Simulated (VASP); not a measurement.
# RbSrCl3 (Pm-3m) in VASP: single point with LDA

Aim: the single point of RbSrCl3 with LDA.

Program: VASP 6.6.1. These are calculated values, not measurements. Logs are shortened: lines on timing, memory, paths and dates and some standing lists are left out, and cuts for length are marked.

### Step 1. The cell of the first run

Symmetry: Pm-3m, No. 221, cubic system. The conventional cell has a = 5.771 Å, b = 5.771 Å, c = 5.771 Å, α = 90.00°, β = 90.00°, γ = 90.00°. Within 5.4 Å of Rb (site symmetry m-3m) lie 12 Cl at 4.08 Å and 8 Sr at 5.00 Å. Within 3.8 Å of Sr (site symmetry m-3m) lie 6 Cl at 2.89 Å. Cl (site symmetry 4/mmm) has 2 Sr at 2.89 Å within 3.8 Å.

### Step 2. Single point, LDA

Input file INCAR:

```
SYSTEM = RbSrCl3
PREC     = Accurate       ! precision mode
ENCUT    = 500            ! plane-wave cutoff, eV
EDIFF    = 1E-6           ! SCF threshold, eV
ISMEAR   = 0              ! smearing method
SIGMA    = 0.01           ! smearing width, eV
LREAL    = .FALSE.        ! projectors in reciprocal space
LASPH    = .TRUE.         ! aspherical terms in the spheres
NELM     = 120            ! most SCF steps
ALGO     = Normal         ! electronic algorithm
ISIF     = 2              ! what is computed and relaxed
LWAVE    = .FALSE.        ! write WAVECAR
LCHARG   = .FALSE.        ! write CHGCAR
GGA      = CA             ! functional
NBANDS   = 28             ! bands
GGA_COMPAT= .FALSE.
```

Input file KPOINTS:

```
Automatic mesh
0
G
  4 4 4
  0 0 0
```

Input file POSCAR:

```
RbSrCl3
1.0
    5.7712639646      0.0000000000      0.0000000000
    0.0000000000      5.7712639646      0.0000000000
    0.0000000000      0.0000000000      5.7712639646
Rb Sr Cl
1 1 3
Direct
    0.5000000000      0.5000000000      0.5000000000
    0.0000000000      0.0000000000      0.0000000000
    0.5000000000      0.0000000000      0.0000000000
    0.0000000000      0.5000000000      0.0000000000
    0.0000000000      0.0000000000      0.5000000000
```

Potentials or basis: VASP PAW LDA potentials, release 64 (Rb_sv, Sr_sv, Cl).

The run is started by

```console
> cat potpaw_LDA.64/Rb_sv/POTCAR potpaw_LDA.64/Sr_sv/POTCAR potpaw_LDA.64/Cl/POTCAR > POTCAR
> mpirun -np 1 vasp_std > vasp.out
```

OUTCAR:

```text
SYSTEM = RbSrCl3
   PREC = Accurate
   ENCUT = 500
   EDIFF = 1E-6
   ISMEAR = 0
   LREAL = .FALSE.
   LASPH = .TRUE.
   NELM = 120
   ISIF = 2
   GGA = CA

 ion  position               nearest neighbor table
   1  0.500  0.500  0.500-   3 4.08   4 4.08   5 4.08   3 4.08   4 4.08   3 4.08   5 4.08   3 4.08
                             4 4.08   5 4.08   4 4.08   5 4.08   2 5.00   2 5.00   2 5.00   2 5.00
   2  0.000  0.000  0.000-   3 2.89   4 2.89   5 2.89   5 2.89   4 2.89   3 2.89   1 5.00   1 5.00
                             1 5.00   1 5.00   1 5.00   1 5.00   1 5.00   1 5.00
   3  0.500  0.000  0.000-   2 2.89   2 2.89   1 4.08   1 4.08   1 4.08   1 4.08
   4  0.000  0.500  0.000-   2 2.89   2 2.89   1 4.08   1 4.08   1 4.08   1 4.08
   5  0.000  0.000  0.500-   2 2.89   2 2.89   1 4.08   1 4.08   1 4.08   1 4.08

  LATTYP: Found a simple cubic cell.
 ALAT       =     5.7712639646

  Lattice vectors:

 A1 = (   5.7712639646,   0.0000000000,   0.0000000000)
 A2 = (   0.0000000000,   5.7712639646,   0.0000000000)
 A3 = (   0.0000000000,   0.0000000000,   5.7712639646)

Analysis of symmetry for initial positions (statically):
=====================================================================
 Subroutine PRICEL returns:
 Original cell was already a primitive cell.

 Routine SETGRP: Setting up the symmetry group for a
 simple cubic supercell.

 Subroutine GETGRP returns: Found 48 space group operations
 (whereof 48 operations were pure point group operations)
 out of a pool of 48 trial point group operations.

The static configuration has the point symmetry O_h .

Analysis of symmetry for dynamics (positions and initial velocities):
=====================================================================
 Subroutine PRICEL returns:
 Original cell was already a primitive cell.

 Routine SETGRP: Setting up the symmetry group for a
 simple cubic supercell.

 Subroutine GETGRP returns: Found 48 space group operations
 (whereof 48 operations were pure point group operations)
 out of a pool of 48 trial point group operations.

The dynamic configuration has the point symmetry O_h .

 Subroutine INISYM returns: Found 48 space group operations
 (whereof 48 operations are pure point group operations),
 and found     1 'primitive' translations

----------------------------------------------------------------------------------------

                                     Primitive cell

  volume of cell :     192.2263

  direct lattice vectors                    reciprocal lattice vectors
     5.771263965  0.000000000  0.000000000     0.173272269  0.000000000  0.000000000
     0.000000000  5.771263965  0.000000000     0.000000000  0.173272269  0.000000000
     0.000000000  0.000000000  5.771263965     0.000000000  0.000000000  0.173272269

  length of vectors
     5.771263965  5.771263965  5.771263965     0.173272269  0.173272269  0.173272269

  position of ions in fractional coordinates (direct lattice)
     0.500000000  0.500000000  0.500000000
     0.000000000  0.000000000  0.000000000
     0.500000000  0.000000000  0.000000000
     0.000000000  0.500000000  0.000000000
     0.000000000  0.000000000  0.500000000

  ion indices of the primitive-cell ions
   primitive index   ion index
                 1           1
                 2           2
                 3           3
                 4           4
                 5           5

----------------------------------------------------------------------------------------

 KPOINTS: Automatic mesh

Automatic generation of k-mesh.
 Grid dimensions read from file:
 generate k-points for:    4    4    4

 Generating k-lattice:

  Cartesian coordinates                     Fractional coordinates (reciprocal lattice)
     0.043318067  0.000000000  0.000000000     0.250000000  0.000000000  0.000000000
     0.000000000  0.043318067  0.000000000     0.000000000  0.250000000  0.000000000
     0.000000000  0.000000000  0.043318067     0.000000000  0.000000000  0.250000000

  Length of vectors
     0.043318067  0.043318067  0.043318067

  Shift w.r.t. Gamma in fractional coordinates (k-lattice)
     0.000000000  0.000000000  0.000000000

 Subroutine IBZKPT returns following result:
 ===========================================

 Found     10 irreducible k-points:

 Following reciprocal coordinates:
            Coordinates               Weight
  0.000000  0.000000  0.000000      1.000000
  0.250000  0.000000  0.000000      6.000000
  0.500000  0.000000  0.000000      3.000000
  0.250000  0.250000  0.000000     12.000000
  0.500000  0.250000  0.000000     12.000000
  0.500000  0.500000  0.000000      3.000000
  0.250000  0.250000  0.250000      8.000000
  0.500000  0.250000  0.250000     12.000000
  0.500000  0.500000  0.250000      6.000000
  0.500000  0.500000  0.500000      1.000000
   k-points           NKPTS =     10   k-points in BZ     NKDIM =     10   number of bands    NBANDS=     28
   number of dos      NEDOS =    301   number of ions     NIONS =      5
   total plane-waves  NPLWV =  74088
   dimension x,y,z NGX =    42 NGY =   42 NGZ =   42
   dimension x,y,z NGXF=    84 NGYF=   84 NGZF=   84
   ions per type =               1   1   3
   NGX,Y,Z   is equivalent  to a cutoff of  12.10, 12.10, 12.10 a.u.
   NGXF,Y,Z  is equivalent  to a cutoff of  24.20, 24.20, 24.20 a.u.
 SYSTEM =  RbSrCl3
   PREC   = accura    normal or accurate (medium, high low for compatibility)
   ISTART =      0    job   : 0-new  1-cont  2-samecut
   ICHARG =      2    charge: 1-file 2-atom 10-const
   ISPIN  =      1    spin polarized calculation?
   LNONCOLLINEAR =      F non collinear calculations
   LSORBIT =      F    spin-orbit coupling
   LASPH  =      T    aspherical Exc in radial PAW
   ENCUT  =  500.0 eV  36.75 Ry    6.06 a.u.  10.52 10.52 10.52*2*pi/ulx,y,z
   NELM   =    120;   NELMIN=  2; NELMDL= -5     # of ELM steps
   EDIFF  = 0.1E-05   stopping-criterion for ELM
   LREAL  =      F    real-space projection
   EDIFFG = 0.1E-04   stopping-criterion for IOM
   NSW    =      0    number of steps for IOM
   IBRION =     -1    ionic relax: 0-MD 1-quasi-New 2-CG
   NFREE  =      0    steps in history (QN), initial steepest desc. (CG)
   ISIF   =      2    stress and relaxation
   ISYM   =      2    0-nonsym 1-usesym 2-fastsym
   POTIM  = 0.5000    time-step for ionic-motion
   TEBEG  =    0.0;   TEEND  =   0.0 temperature during run
   PSTRESS=    0.0 pullay stress
   NELECT =      40.0000    total number of electrons
   NUPDOWN=      -1.0000    fix difference up-down
   EMIN   =  10.00;   EMAX   =-10.00  energy-range for DOS
   EFERMI =   0.00;   METHOD = LEGACY
   ISMEAR =     0;   SIGMA  =   0.01  broadening in eV -4-tet -1-fermi 0-gaus
   EFERMI_NEDOS =   21; number of points for ismear=-14 and -15
   IALGO  =     38    algorithm
   IMIX   =      4    mixing-type and parameters
     AMIX     =   0.40;   BMIX     =  1.00
     AMIX_MAG =   1.60;   BMIX_MAG =  1.00
  volume/ion in A,a.u.               =      38.45       259.44
  Fermi-wavevector in a.u.,A,eV,Ry     =   0.970116  1.833254 12.804797  0.941126
  Thomas-Fermi vector in A             =   2.100225
   LORBIT       =      0    0 simple, 1 ext, 2 COOP (PROOUT), +10 PAW based schemes
   GGA     = CA    functional components
   LHFCALC =     F    Hartree Fock is set to
   AEXX    =    0.0000 exact exchange contribution
   IVDW    =     0    specifies the selected vdW correction
   LEPSILON=     F    determine dielectric tensor
   LRPA    =     F    only Hartree local field effects (RPA)
 non-spin polarized calculation
 Gauss-broadening in eV      SIGMA  =   0.01
  energy-cutoff  :      500.00
  volume of cell :      192.23
 maximum number of plane-waves:      4945
   NGX = 21   NGY = 21   NGZ = 21

 number of electron      40.0000010 magnetization

 Free energy of the ion-electron system (eV)
  ---------------------------------------------------
  ext. energy  EPLUGINS =         0.00000000
  ---------------------------------------------------
  free energy    TOTEN  =       -20.59132647 eV

  energy without entropy =      -20.59132647  energy(sigma->0) =      -20.59132647

 E-fermi :  -1.9766     XC(G=0):  -7.5331

 val. band max:       -2.0488700514   @ k =   0.5000   0.5000   0.5000
 cond. band min:       2.0956594308   @ k =   0.0000   0.0000   0.0000
 fundamental gap:      4.1445294821
 Fermi energy:        -1.9765910844

 k-point     1 :       0.0000    0.0000    0.0000
  band No.  band energies     occupation
      1     -34.2990      2.00000
      2     -26.9381      2.00000
      3     -16.4857      2.00000
      4     -16.4857      2.00000
      5     -16.4857      2.00000
      6     -14.4279      2.00000
[... 20 lines left out ...]
     27       5.6533      0.00000
     28       5.6567      0.00000

 k-point     2 :       0.2500    0.0000    0.0000
  band No.  band energies     occupation
      1     -34.2988      2.00000
      2     -26.9381      2.00000
      3     -16.5860      2.00000
      4     -16.4852      2.00000
      5     -16.4852      2.00000
      6     -14.3840      2.00000
[... 20 lines left out ...]
     27       5.6372      0.00000
     28       5.6564      0.00000

 k-point     3 :       0.5000    0.0000    0.0000
  band No.  band energies     occupation
      1     -34.2987      2.00000
      2     -26.9380      2.00000
      3     -16.6747      2.00000
      4     -16.4848      2.00000
      5     -16.4848      2.00000
      6     -14.3721      2.00000
[... 20 lines left out ...]
     27       5.6114      0.00000
     28       6.0215      0.00000

 k-point     4 :       0.2500    0.2500    0.0000
  band No.  band energies     occupation
      1     -34.2987      2.00000
      2     -26.9380      2.00000
      3     -16.5863      2.00000
      4     -16.5847      2.00000
      5     -16.4848      2.00000
      6     -14.3297      2.00000
[... 144 lines left out ...]
     27       5.9287      0.00000
     28       6.0668      0.00000

 k-point     9 :       0.5000    0.5000    0.2500
  band No.  band energies     occupation
      1     -34.2981      2.00000
      2     -26.9377      2.00000
      3     -16.6731      2.00000
      4     -16.6731      2.00000
      5     -16.5839      2.00000
      6     -14.1241      2.00000
[... 20 lines left out ...]
     27       5.9611      0.00000
     28       6.3206      0.00000

 k-point    10 :       0.5000    0.5000    0.5000
  band No.  band energies     occupation
      1     -34.2980      2.00000
      2     -26.9376      2.00000
      3     -16.6724      2.00000
      4     -16.6724      2.00000
      5     -16.6724      2.00000
      6     -13.9511      2.00000
[... 20 lines left out ...]
     27       5.8620      0.00000
     28       7.1621      0.00000

------------------------ aborting loop because EDIFF is reached ----------------------------------------

  FORCE on cell =-STRESS in cart. coord.  units (eV):
  Direction    XX          YY          ZZ          XY          YZ          ZX
  --------------------------------------------------------------------------------------
  -------------------------------------------------------------------------------------
  Total       -3.3472107     -3.3472107     -3.3472107      0.0000000     -0.0000000      0.0000000
  in kB      -27.8984975    -27.8984975    -27.8984975      0.0000000     -0.0000000      0.0000000
  external PRESSURE =     -27.8984975 kB  Pullay stress =       0.0000000 kB

 VOLUME and BASIS-vectors are now :
 -----------------------------------------------------------------------------
  energy-cutoff  :      500.00
  volume of cell :      192.23
      direct lattice vectors                 reciprocal lattice vectors
     5.771263965  0.000000000  0.000000000     0.173272269  0.000000000  0.000000000
     0.000000000  5.771263965  0.000000000     0.000000000  0.173272269  0.000000000
     0.000000000  0.000000000  5.771263965     0.000000000  0.000000000  0.173272269

 POSITION                                       TOTAL-FORCE (eV/Angst)
 -----------------------------------------------------------------------------------
      2.88563      2.88563      2.88563         0.000000      0.000000      0.000000
      0.00000      0.00000      0.00000         0.000000      0.000000      0.000000
      2.88563      0.00000      0.00000         0.000000      0.000000      0.000000
      0.00000      2.88563      0.00000         0.000000      0.000000      0.000000
      0.00000      0.00000      2.88563         0.000000      0.000000      0.000000
 -----------------------------------------------------------------------------------
    total drift:                                0.000000      0.000000     -0.000000

  FREE ENERGIE OF THE ION-ELECTRON SYSTEM (eV)
  ---------------------------------------------------
  free  energy   TOTEN  =       -20.5913264668 eV

  energy  without entropy=      -20.5913264668  energy(sigma->0) =      -20.59132647
```

It took 67 s on 1 thread of Intel Xeon 8481C, shared host; peak memory 0.24 GiB.

Results:

- Free energy: -20.5913 eV
- Pressure: -2.8 GPa
- Band gap on the k mesh: 4.14 eV (least direct gap 4.37 eV)

Levels at points of the mesh, in eV from the valence-band top:
| k point | band 18 | band 19 | band 20 | band 21 | band 22 | band 23 |
| --- | --- | --- | --- | --- | --- | --- |
| (0.00, 0.00, 0.00) | -0.22 | -0.22 | -0.22 | 4.14 | 5.75 | 5.75 |
| (0.50, 0.00, 0.00) | -0.47 | -0.29 | -0.29 | 5.75 | 5.99 | 6.00 |
| (0.50, 0.50, 0.00) | -0.57 | -0.57 | -0.01 | 6.53 | 6.88 | 6.88 |
| (0.50, 0.50, 0.50) | 0.00 | 0.00 | 0.00 | 5.96 | 6.78 | 6.78 |
